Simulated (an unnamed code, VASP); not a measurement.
# Two plane-wave programs on MnBC3

Contents of INCAR:

```
SYSTEM = MnBC3
  PREC = Accurate
  ENCUT = 600
  EDIFF = 1E-6
  ISMEAR = 0
  SIGMA = 0.1
  LREAL = .False.
  LASPH = .True.
  NELM = 150
  ALGO = Normal
  ISIF = 3
  LWAVE = .False.
  LCHARG = .False.
  ISPIN = 2
  MAGMOM = 4 0 0 0 0
  LORBIT = 11
  LMAXMIX = 4
  GGA = PE
  IBRION = 2
  NSW = 90
  EDIFFG = -0.04
```

KPOINTS

```
regular mesh
0
Gamma
  6 6 6
  0 0 0
```

POSCAR

```
MnBC3
1.0
    3.6297785800      0.0000000000      0.0000000000
    0.0000000000      3.6297785800      0.0000000000
    0.0000000000      0.0000000000      3.6297785800
Mn B C
1 1 3
Direct
    0.0000000000      0.0000000000      0.0000000000
    0.5000000000      0.5000000000      0.5000000000
    0.5000000000      0.5000000000      0.0000000000
    0.0000000000      0.5000000000      0.5000000000
    0.5000000000      0.0000000000      0.5000000000
```

Input for the unnamed code:

```yaml
crystal:
  lattice:
    - [3.62977858, 0.0, 0.0]
    - [0.0, 3.62977858, 0.0]
    - [0.0, 0.0, 3.62977858]
  atoms:
    - { symbol: Mn, position: [0.0, 0.0, 0.0], spin: 4.0 }
    - { symbol: B, position: [0.5, 0.5, 0.5] }
    - { symbol: C, position: [0.5, 0.5, 0.0] }
    - { symbol: C, position: [0.0, 0.5, 0.5] }
    - { symbol: C, position: [0.5, 0.0, 0.5] }
basis:
  ecutwfc: 420
kpoints:
  mp_grid: { grid: [6, 6, 6] }
hamiltonian:
  xc: pbe
scf:
  occupations: { method: gaussian, width: 0.1 }
  lower_state_search: "off"
output:
  forces: true
  stress: true
  eigenvalues: true
  populations: true
magnetization:
  spin_polarized: true
relax:
  adjacent_minimum: "off"
  f_tol: 0.04
  max_steps: 70
  cell: { stress_tol: 0.4 }
```

Change from the starting cell: species swapped into the KNiF3 type (Pm-3m, No. 221).

Alike in both runs: task relaxation of cell and atoms; functional PBE; k mesh 6 × 6 × 6; occupations gaussian, width 0.1 eV; collinear spin.

|  | VASP | unnamed code |
| --- | --- | --- |
| version | VASP 6.6.1 | unnamed code |
| potentials or method | VASP PAW PBE potentials, release 64 (Mn_pv, B, C) | scalar-relativistic, plane waves, PAW |
| plane-wave cutoff (eV) | 600 | 420 |
| valence electrons in the cell | 28 | 30 |

|  | VASP | unnamed code | unnamed code less VASP |
| --- | --- | --- | --- |
| gap on the k mesh at the Fermi level, each at its own relaxed structure (eV) | none | none | - |
| net moment per atom (μB) | 0.02 | 0.63 | +0.608 |
| size of the moment on the site where the two differ most (μB) | 0.09 | 3.35 | +3.257 |
| relaxed volume (Å³/atom) | 7.67 | 8.16 | +0.497 |
| relaxed length of the cell vector where the two differ most in proportion (Å) | 3.372 | 3.443 | +0.0713 |

The net moments are unlike, so the other rows may belong to different states. Site moments also hang on the region over which each program counts them. A gap of «none» marks a metal or a gap that the smearing closes. VASP's potentials hold 28 valence electrons a cell and the unnamed code's 30, so a difference there can come from the potentials and not from the codes.

Noted on VASP's run: the volume moved by over 15 %.

How long it took:

|  | unnamed code | VASP |
| --- | --- | --- |
| wall time | 22 s | not given |
| run on | 1 thread | 1 core |
| processor | Intel Xeon at 2.7 GHz | Intel Xeon Platinum 8175M (Skylake/Cascade Lake) |
| launch command | `dft run input.yaml --threads 1 --pin off --max-ram 2560MiB --backend cpu --events-out ev --progress --plain --runs-dir out` | `mpirun -np 1 vasp_std > vasp.out` |

Each time is that of a single run on a host shared with other jobs, which can slow it. The unnamed code's time covers its whole relaxation, of 5 steps. The unnamed code was a development build. These times show the scale of the cost.
